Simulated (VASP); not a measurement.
A run of VASP 6.6.1:

INCAR

```
PREC = Accurate
ENCUT = 500
EDIFF = 1E-6
ISMEAR = 0
SIGMA = 0.1
LREAL = False
LASPH = True
NELM = 120
ALGO = Normal
ISIF = 2
LWAVE = False
LCHARG = False
GGA = B5
ALDAX = 1.0
AGGAX = 1.0
AGGAC = 1.0
ALDAC = 0.0
NBANDS = 32
GGA_COMPAT = False
```

File KPOINTS:

```
regular mesh
0
Gamma
  6 6 6
```

File POSCAR:

```
Ti3Ga
1.0
    0.0000000000      3.1977420000      3.1977420000
    3.1977420000      0.0000000000      3.1977420000
    3.1977420000      3.1977420000      0.0000000000
Ti Ga
3 1
Direct
    0.7500000000      0.7500000000      0.7500000000
    0.0000000000      0.0000000000      0.0000000000
    0.2500000000      0.2500000000      0.2500000000
    0.5000000000      0.5000000000      0.5000000000
```

Potentials or basis: VASP PAW PBE potentials, release 64 (Ti_sv, Ga_d).

Run with:

```sh
$ cat potpaw_PBE.64/Ti_sv/POTCAR potpaw_PBE.64/Ga_d/POTCAR > POTCAR
$ mpirun -np 1 vasp_std > vasp.out
```

Hardware: 1 thread of Intel Xeon 8481C, on a shared host.

Q: How long does it take, and how much memory?

A: Run time: 85 s on 1 thread of Intel Xeon 8481C, with other jobs on the host, peak memory 0.21 GiB. Counts: scf iterations 14, k points 16.
